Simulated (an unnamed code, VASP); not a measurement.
# Two plane-wave programs on KF

```xyz
4
Lattice="4.6644 0.0000 0.0000 -2.3322 3.8841 0.0000 0.0000 0.0000 5.2713" Properties=species:S:1:pos:R:3 pbc="T T T"
K     0.0000    2.5619   -0.3295
K     2.3322    1.3222    2.3062
F     0.0000    2.5699    2.3062
F     2.3322    1.3142    4.9418
```

Change from the starting cell: uniaxial_x strain +4.0%.

Alike in both runs: task single point; functional r2SCAN; k mesh 6 × 6 × 6; no spin polarisation.

|  | VASP | unnamed code |
| --- | --- | --- |
| version | VASP 6.6.1 | unnamed code |
| potentials or method | VASP PAW PBE potentials, release 64 (K_sv, F) | plane waves, PAW |
| plane-wave cutoff (eV) | 520 | 500 |
| occupations | gaussian, width 0.01 eV | fixed |
| valence electrons in the cell | 32 | 32 |

VASP gave:

| Quantity | Value |
| --- | --- |
| gap on the k mesh at the Fermi level (eV) | 5.82 |
| pressure (GPa) | -0.9 |
| traceless stress, the component that is largest in VASP (GPa) | 0.49 |

Problem. Which values does the unnamed code return?

Solution. gap on the k mesh at the Fermi level (eV): 5.83; pressure (GPa): -0.9; traceless stress, the component that is largest in VASP (GPa): 0.46.

VASP's potentials were made for PBE, not for r2SCAN.

Cost of the runs:

- unnamed code: 5.3 s of wall time on 4 threads of an Arm Neoverse V1, started by `dft run input.yaml --threads 4 --pin off --max-ram 4608MiB --backend cpu --events-out ev --progress --plain --runs-dir out`.

Each time is that of a single run on a shared host, so it is rough. A time includes anything else that the run computed. The unnamed code was a development build. These times show the scale of the cost.
